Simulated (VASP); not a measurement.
# HgTe (P3_121) in VASP: notebook

The runs below take HgTe through single point, with r2SCAN.

All numbers are computed with VASP 6.6.1; they aren't measurements. Logs are shortened: lines on timing, memory, paths and dates and some standing lists are left out, and cuts for length are marked.

**1. The cell of the first run**

The structure is trigonal, space group P3_121 (No. 152). Conventional cell: a = 4.675 Å, b = 4.675 Å, c = 10.386 Å, α = 90.00°, β = 90.00°, γ = 120.00°. Within 3.7 Å of Hg (site symmetry 2) lie 6 Te at 2.71 to 3.69 Å. Within 3.7 Å of Te (site symmetry 2) lie 6 Hg at 2.71 to 3.69 Å.

**2. Single point, r2SCAN**

POSCAR

```
HgTe
1.0
    4.6750302594      0.0000000000      0.0000000000
   -2.3375151297      4.0486949681      0.0000000000
    0.0000000000      0.0000000000     10.3860677161
Hg Te
3 3
Direct
    0.3089662297      0.3089662297      0.0000000000
    0.0000000000      0.6910337703      0.6666666667
    0.6910337703      0.0000000000      0.3333333333
    0.4889075372      0.4889075372      0.5000000000
    0.0000000000      0.5110924628      0.1666666667
    0.5110924628      0.0000000000      0.8333333333
```

INCAR.step1

```
SYSTEM = HgTe
  ALGO = Normal
  EDIFF = 1E-4
  ENCUT = 520
  GGA = PE
  ISMEAR = 0
  LASPH = .TRUE.
  LCHARG = .FALSE.
  LREAL = .FALSE.
  LWAVE = .TRUE.
  NBANDS = 36
  NELM = 80
  PREC = Accurate
  SIGMA = 0.02
```

INCAR.step2

```
SYSTEM = HgTe
  ALGO = Normal
  EDIFF = 1E-6
  ENCUT = 520
  ISIF = 2
  ISMEAR = 0
  ISTART = 1
  LASPH = .TRUE.
  LCHARG = .TRUE.
  LELF = .TRUE.
  LMIXTAU = .TRUE.
  LREAL = .FALSE.
  LVHAR = .TRUE.
  LWAVE = .FALSE.
  METAGGA = R2SCAN
  NBANDS = 36
  NELM = 80
  PREC = Accurate
  SIGMA = 0.02
```

KPOINTS

```
k-points
0
G
  6 6 4
  0 0 0
```

Potentials or basis: VASP PAW PBE potentials, release 64 (Hg, Te).

Started as:

```console
$ cat potpaw_PBE.64/Hg/POTCAR potpaw_PBE.64/Te/POTCAR > POTCAR
$ cp INCAR.step1 INCAR
$ mpirun -np 1 vasp_std > vasp.out
$ cp INCAR.step2 INCAR
$ mpirun -np 1 vasp_std > vasp.out
```

OUTCAR:

```text
SYSTEM = HgTe
   EDIFF = 1E-6
   ENCUT = 520
   ISIF = 2
   ISMEAR = 0
   ISTART = 1
   LASPH = .TRUE.
   LREAL = .FALSE.
   METAGGA = R2SCAN
   NELM = 80
   PREC = Accurate

 ion  position               nearest neighbor table
   1  0.309  0.309  0.000-   6 2.71   5 2.71   6 3.36   5 3.36   5 3.69   6 3.69
   2  0.000  0.691  0.667-   6 2.71   4 2.71   6 3.36   4 3.36   6 3.69   4 3.69
   3  0.691  0.000  0.333-   5 2.71   4 2.71   5 3.36   4 3.36   5 3.69   4 3.69
   4  0.489  0.489  0.500-   3 2.71   2 2.71   3 3.36   2 3.36   2 3.69   3 3.69
   5  0.000  0.511  0.167-   3 2.71   1 2.71   3 3.36   1 3.36   3 3.69   1 3.69
   6  0.511  0.000  0.833-   2 2.71   1 2.71   2 3.36   1 3.36   2 3.69   1 3.69

  LATTYP: Found a hexagonal cell.
 ALAT       =     4.6750302594
 C/A-ratio  =     2.2216043832

  Lattice vectors:

 A1 = (   4.6750302594,   0.0000000000,   0.0000000000)
 A2 = (  -2.3375151297,   4.0486949681,   0.0000000000)
 A3 = (   0.0000000000,   0.0000000000,  10.3860677161)

Analysis of symmetry for initial positions (statically):
=====================================================================
 Subroutine PRICEL returns:
 Original cell was already a primitive cell.

 Routine SETGRP: Setting up the symmetry group for a
 hexagonal supercell.

 Subroutine GETGRP returns: Found  6 space group operations
 (whereof  2 operations were pure point group operations)
 out of a pool of 24 trial point group operations.

The static configuration has the point symmetry C_2 .
 The point group associated with its full space group is D_3 .

Analysis of symmetry for dynamics (positions and initial velocities):
=====================================================================
 Subroutine PRICEL returns:
 Original cell was already a primitive cell.

 Routine SETGRP: Setting up the symmetry group for a
 hexagonal supercell.

 Subroutine GETGRP returns: Found  6 space group operations
 (whereof  2 operations were pure point group operations)
 out of a pool of 24 trial point group operations.

The dynamic configuration has the point symmetry C_2 .
 The point group associated with its full space group is D_3 .

 Subroutine INISYM returns: Found  6 space group operations
 (whereof  2 operations are pure point group operations),
 and found     1 'primitive' translations

----------------------------------------------------------------------------------------

                                     Primitive cell

  volume of cell :     196.5851

  direct lattice vectors                    reciprocal lattice vectors
     4.675030259  0.000000000  0.000000000     0.213902359  0.123496584  0.000000000
[... 99 lines left out ...]
   ISIF   =      2    stress and relaxation
   ISYM   =      2    0-nonsym 1-usesym 2-fastsym
   POTIM  = 0.5000    time-step for ionic-motion
   TEBEG  =    0.0;   TEEND  =   0.0 temperature during run
   PSTRESS=    0.0 pullay stress
   NELECT =      54.0000    total number of electrons
   NUPDOWN=      -1.0000    fix difference up-down
   EMIN   =  10.00;   EMAX   =-10.00  energy-range for DOS
   EFERMI =   0.00;   METHOD = LEGACY
   ISMEAR =     0;   SIGMA  =   0.02  broadening in eV -4-tet -1-fermi 0-gaus
   EFERMI_NEDOS =   21; number of points for ismear=-14 and -15
   IALGO  =     38    algorithm
   IMIX   =      4    mixing-type and parameters
     AMIX     =   0.40;   BMIX     =  1.00
     AMIX_MAG =   1.60;   BMIX_MAG =  1.00
  volume/ion in A,a.u.               =      32.76       221.10
  Fermi-wavevector in a.u.,A,eV,Ry     =   1.064198  2.011043 15.408842  1.132518
  Thomas-Fermi vector in A             =   2.199709
   LORBIT       =      0    0 simple, 1 ext, 2 COOP (PROOUT), +10 PAW based schemes
   METAGGA = R2SCAN    functional components
   LHFCALC =     F    Hartree Fock is set to
   AEXX    =    0.0000 exact exchange contribution
   IVDW    =     0    specifies the selected vdW correction
   LEPSILON=     F    determine dielectric tensor
   LRPA    =     F    only Hartree local field effects (RPA)
 non-spin polarized calculation
 Gauss-broadening in eV      SIGMA  =   0.02
  energy-cutoff  :      520.00
  volume of cell :      196.59
 maximum number of plane-waves:      5325
 NGX is ok and might be reduce to    36
   NGX = 17   NGY = 17   NGZ = 39

 number of electron      53.9999998 magnetization

 Free energy of the ion-electron system (eV)
  ---------------------------------------------------
  ext. energy  EPLUGINS =         0.00000000
  ---------------------------------------------------
  free energy    TOTEN  =      -225.26924720 eV

  energy without entropy =     -225.26924720  energy(sigma->0) =     -225.26924720

 E-fermi :   3.0823     XC(G=0):  -9.5736

 val. band max:        2.9411697906   @ k =   0.0000   0.0000   0.5000
 cond. band min:       3.8774911978   @ k =   0.0000   0.0000   0.0000
 fundamental gap:      0.9363214073
 Fermi energy:         3.0823060618

 k-point     1 :       0.0000    0.0000    0.0000
  band No.  band energies     occupation
      1      -9.2944      2.00000
      2      -8.3870      2.00000
      3      -8.3870      2.00000
      4      -4.5830      2.00000
      5      -4.5830      2.00000
      6      -4.2978      2.00000
[... 925 lines left out ...]
     35       9.2926      0.00000
     36       9.2926      0.00000

------------------------ aborting loop because EDIFF is reached ----------------------------------------

  FORCE on cell =-STRESS in cart. coord.  units (eV):
  Direction    XX          YY          ZZ          XY          YZ          ZX
  --------------------------------------------------------------------------------------
  -------------------------------------------------------------------------------------
  Total        0.1577621      0.1577621      0.1900085      0.0000000      0.0000000      0.0000000
  in kB        1.2857677      1.2857677      1.5485774      0.0000000      0.0000000      0.0000000
  external PRESSURE =       1.3733710 kB  Pullay stress =       0.0000000 kB

 VOLUME and BASIS-vectors are now :
 -----------------------------------------------------------------------------
  energy-cutoff  :      520.00
  volume of cell :      196.59
      direct lattice vectors                 reciprocal lattice vectors
     4.675030259  0.000000000  0.000000000     0.213902359  0.123496584  0.000000000
    -2.337515130  4.048694968  0.000000000     0.000000000  0.246993169  0.000000000
     0.000000000  0.000000000 10.386067716     0.000000000  0.000000000  0.096282831

 POSITION                                       TOTAL-FORCE (eV/Angst)
 -----------------------------------------------------------------------------------
      0.72221      1.25091      0.00000         0.003036      0.005259      0.000000
     -1.61530      2.79778      6.92405         0.003036     -0.005259      0.000000
      3.23060      0.00000      3.46202        -0.006072     -0.000000      0.000000
      1.14283      1.97944      5.19303        -0.018271     -0.031647      0.000000
     -1.19469      2.06926      1.73101        -0.018271      0.031647     -0.000000
      2.38937      0.00000      8.65506         0.036543      0.000000      0.000000
 -----------------------------------------------------------------------------------
    total drift:                               -0.000003     -0.000006      0.000000

  FREE ENERGIE OF THE ION-ELECTRON SYSTEM (eV)
  ---------------------------------------------------
  free  energy   TOTEN  =      -225.2692472024 eV

  energy  without entropy=     -225.2692472024  energy(sigma->0) =     -225.26924720
```

OUTCAR.step1:

```text
SYSTEM = HgTe
   EDIFF = 1E-4
   ENCUT = 520
   GGA = PE
   ISMEAR = 0
   LASPH = .TRUE.
   LREAL = .FALSE.
   NELM = 80
[... 1171 lines left out ...]
      1.14283      1.97944      5.19303        -0.109341     -0.189384      0.000000
     -1.19469      2.06926      1.73101        -0.109341      0.189384      0.000000
      2.38937      0.00000      8.65506         0.218682      0.000000     -0.000000
 -----------------------------------------------------------------------------------
    total drift:                               -0.000002     -0.000005      0.000000

  FREE ENERGIE OF THE ION-ELECTRON SYSTEM (eV)
  ---------------------------------------------------
  free  energy   TOTEN  =       -10.5674192635 eV

  energy  without entropy=      -10.5674192635  energy(sigma->0) =      -10.56741926
```

Run time: 6.1 min. Hardware: 1 thread of Intel Xeon 6975P-C (Granite Rapids), shared host; peak memory 0.43 GiB.

Results:

```
Free energy            : -225.2692 eV
Pressure               : 0.1 GPa
Largest force          : 0.037 eV/Å
Band gap on the k mesh : 0.94 eV (least direct gap 1.11 eV)
```

Forces on the atoms (eV/Å):
```
Hg   0.003  0.005  0.000
Hg   0.003 -0.005  0.000
Hg  -0.006  0.000  0.000
Te  -0.018 -0.032  0.000
Te  -0.018  0.032  0.000
Te   0.037  0.000  0.000
```

Levels at points of the mesh, in eV from the valence-band top:
| k point | band 25 | band 26 | band 27 | band 28 | band 29 | band 30 |
| --- | --- | --- | --- | --- | --- | --- |
| (0.00, 0.00, 0.00) | -0.18 | -0.17 | -0.17 | 0.94 | 2.54 | 2.54 |
| (0.50, 0.00, 0.00) | -1.30 | -1.04 | -0.86 | 1.05 | 1.94 | 2.09 |
| (0.00, 0.00, 0.50) | -0.27 | -0.27 | 0.00 | 1.81 | 1.81 | 2.52 |
| (0.50, 0.00, 0.50) | -1.93 | -1.02 | -0.74 | 1.34 | 1.88 | 2.72 |

Caveat: the PAW data sets were made with another functional, which shifts forces and pressure a little; spin-orbit coupling is left out, which moves the levels of the heavy elements. A k mesh can miss the band edges.

**3. Single point, r2SCAN (33.75 Å³/atom)**

This run uses another cell than the first one, of 33.75 Å³/atom.

POSCAR

```
HgTe
1.0
    4.7330310400      0.0000000000      0.0000000000
   -2.3665155200      4.0989251176      0.0000000000
    0.0000000000      0.0000000000     10.4370682076
Hg Te
3 3
Direct
    0.2947042670      0.2947042670      0.0000000000
    0.0000000000      0.7052957330      0.6666666667
    0.7052957330      0.0000000000      0.3333333333
    0.4980152376      0.4980152376      0.5000000000
    0.0000000000      0.5019847624      0.1666666667
    0.5019847624      0.0000000000      0.8333333333
```

INCAR.step1

```
SYSTEM = HgTe
PREC     = Accurate       ! precision mode
ENCUT    = 520            ! plane-wave cutoff, eV
ISMEAR   = 0              ! smearing method
SIGMA    = 0.02           ! smearing width, eV
LREAL    = .False.        ! projectors in reciprocal space
LASPH    = .True.         ! aspherical terms in the spheres
NELM     = 80             ! most SCF steps
NBANDS   = 36             ! bands
GGA      = PE             ! functional
ALGO     = Normal         ! electronic algorithm
EDIFF    = 1E-4           ! SCF threshold, eV
LWAVE    = .True.         ! write WAVECAR
LCHARG   = .False.        ! write CHGCAR
```

INCAR.step2

```
SYSTEM = HgTe
PREC     = Accurate       ! precision mode
ENCUT    = 520            ! plane-wave cutoff, eV
EDIFF    = 1E-6           ! SCF threshold, eV
ISMEAR   = 0              ! smearing method
SIGMA    = 0.02           ! smearing width, eV
LREAL    = .False.        ! projectors in reciprocal space
LASPH    = .True.         ! aspherical terms in the spheres
NELM     = 80             ! most SCF steps
ALGO     = Normal         ! electronic algorithm
ISIF     = 2              ! what is computed and relaxed
LWAVE    = .False.        ! write WAVECAR
LCHARG   = .True.         ! write CHGCAR
METAGGA  = R2SCAN         ! meta-GGA
LMIXTAU  = .True.       
LELF     = .True.         ! ELF
LVHAR    = .True.       
NBANDS   = 36             ! bands
ISTART   = 1
```

KPOINTS

```
regular mesh
0
Gamma
  6 6 4
  0 0 0
```

Potentials or basis: VASP PAW PBE potentials, release 64 (Hg, Te).

Started as:

```console
$ cat potpaw_PBE.64/Hg/POTCAR potpaw_PBE.64/Te/POTCAR > POTCAR
$ cp INCAR.step1 INCAR
$ mpirun -np 1 vasp_std > vasp.out
$ cp INCAR.step2 INCAR
$ mpirun -np 1 vasp_std > vasp.out
```

Run time: 5.7 min. Hardware: 1 thread of Intel Xeon 6975P-C (Granite Rapids), shared host; peak memory 0.43 GiB.

It converged, with:

| Item | Value |
| --- | --- |
| Free energy | -225.2634 eV |
| Pressure | -0.2 GPa |
| Largest force | 0.037 eV/Å |
| Band gap on the k mesh | 1.08 eV (least direct gap 1.22 eV) |

Forces on the atoms (eV/Å):
```
Hg   0.002  0.003  0.000
Hg   0.002 -0.003  0.000
Hg  -0.004  0.000  0.000
Te  -0.018 -0.032  0.000
Te  -0.018  0.032  0.000
Te   0.037  0.000  0.000
```

Levels at points of the mesh, in eV from the valence-band top:
| k point | band 23 | band 24 | band 25 | band 26 | band 27 | band 28 | band 29 | band 30 | band 31 | band 32 |
| --- | --- | --- | --- | --- | --- | --- | --- | --- | --- | --- |
| (0.00, 0.00, 0.00) | -1.25 | -1.25 | -0.15 | -0.15 | -0.14 | 1.08 | 2.60 | 2.60 | 3.43 | 3.43 |
| (0.50, 0.00, 0.00) | -2.27 | -1.91 | -1.19 | -0.97 | -0.79 | 1.17 | 2.10 | 2.17 | 2.91 | 4.67 |
| (0.00, 0.00, 0.50) | -1.25 | -1.25 | -0.24 | -0.24 | 0.00 | 1.90 | 1.90 | 2.56 | 2.99 | 4.43 |
| (0.50, 0.00, 0.50) | -2.15 | -1.99 | -1.86 | -0.92 | -0.65 | 1.46 | 2.01 | 2.73 | 2.97 | 4.04 |

Caveat: the PAW data sets were made with another functional, which shifts forces and pressure a little; spin-orbit coupling is left out, which moves the levels of the heavy elements. A k mesh can miss the band edges.

**4. Single point, r2SCAN (34.73 Å³/atom)**

This run uses another cell than the first one, of 34.73 Å³/atom.

POSCAR

```
HgTe
1.0
    4.7906647703      0.0000000000      0.0000000000
   -2.3953323851      4.1488373921      0.0000000000
    0.0000000000      0.0000000000     10.4841760194
Hg Te
3 3
Direct
    0.2815037159      0.2815037159      0.0000000000
    0.0000000000      0.7184962841      0.6666666667
    0.7184962841      0.0000000000      0.3333333333
    0.5069560046      0.5069560046      0.5000000000
    0.0000000000      0.4930439954      0.1666666667
    0.4930439954      0.0000000000      0.8333333333
```

INCAR.step1

```
PREC = Accurate ; ENCUT = 520
ISMEAR = 0 ; SIGMA = 0.02
LREAL = False ; LASPH = True
NELM = 80 ; NBANDS = 36
GGA = PE ; ALGO = Normal
EDIFF = 1E-4 ; LWAVE = True
LCHARG = False
```

INCAR.step2

```
PREC = Accurate ; ENCUT = 520
EDIFF = 1E-7 ; ISMEAR = 0
SIGMA = 0.02 ; LREAL = False
LASPH = True ; NELM = 80
ALGO = Normal ; ISIF = 2
LWAVE = False ; LCHARG = False
METAGGA = R2SCAN ; LMIXTAU = True
NBANDS = 36 ; ISTART = 1
```

KPOINTS

```
Automatic mesh
0
Gamma
  6 6 4
```

Started as:

```console
$ cat potpaw_PBE.64/Hg/POTCAR potpaw_PBE.64/Te/POTCAR > POTCAR
$ cp INCAR.step1 INCAR
$ mpirun -np 1 vasp_std > vasp.out
$ cp INCAR.step2 INCAR
$ mpirun -np 1 vasp_std > vasp.out
```

It took 7 min on 1 thread of Intel Xeon 6975P-C (Granite Rapids), shared host; peak memory 0.44 GiB.

It converged, with:

- Free energy: -225.2473 eV
- Pressure: -0.4 GPa
- Largest force: 0.040 eV/Å
- Band gap on the k mesh: 1.22 eV (least direct gap 1.32 eV)

Forces on the atoms (eV/Å):
```
Hg   0.001  0.002  0.000
Hg   0.001 -0.002  0.000
Hg  -0.002  0.000  0.000
Te  -0.020 -0.035  0.000
Te  -0.020  0.035  0.000
Te   0.040  0.000  0.000
```

Levels at points of the mesh, in eV from the valence-band top:
| k point | band 23 | band 24 | band 25 | band 26 | band 27 | band 28 | band 29 | band 30 | band 31 | band 32 |
| --- | --- | --- | --- | --- | --- | --- | --- | --- | --- | --- |
| (0.00, 0.00, 0.00) | -1.23 | -1.23 | -0.13 | -0.13 | -0.10 | 1.22 | 2.68 | 2.68 | 3.44 | 3.44 |
| (0.50, 0.00, 0.00) | -2.18 | -1.80 | -1.08 | -0.89 | -0.73 | 1.30 | 2.25 | 2.25 | 2.92 | 4.63 |
| (0.00, 0.00, 0.50) | -1.21 | -1.21 | -0.21 | -0.21 | 0.00 | 2.00 | 2.00 | 2.61 | 3.05 | 4.43 |
| (0.50, 0.00, 0.50) | -2.02 | -1.91 | -1.80 | -0.81 | -0.57 | 1.58 | 2.15 | 2.74 | 3.01 | 4.03 |

Caveat: the PAW data sets were made with another functional, which shifts forces and pressure a little; spin-orbit coupling is left out, which moves the levels of the heavy elements. A k mesh can miss the band edges.

**5. Summary**

```csv
cell,gap on the mesh (eV),pressure (GPa),largest force (eV/Å)
"a = 4.675, b = 4.675, c = 10.386 Å, angles 90.0, 90.0, 120.0°, 6 atoms, atomic positions A",0.94,0.1,0.04
"a = 4.733, b = 4.733, c = 10.437 Å, angles 90.0, 90.0, 120.0°, 6 atoms, atomic positions B",1.08,-0.2,0.04
"a = 4.791, b = 4.791, c = 10.484 Å, angles 90.0, 90.0, 120.0°, 6 atoms, atomic positions C",1.22,-0.4,0.04
```

Alike in all rows: task single point; level r2SCAN; potentials or basis VASP PAW PBE potentials, release 64 (Hg, Te); no spin polarisation; k mesh 6 × 6 × 4; cutoff (eV) 520; smearing gaussian 0.02 eV.

Caveats: the PAW data sets were made with another functional, which shifts forces and pressure a little; spin-orbit coupling is left out, which moves the levels of the heavy elements.

Total energies depend on the potentials used, so only differences within one code and one set of settings carry meaning.
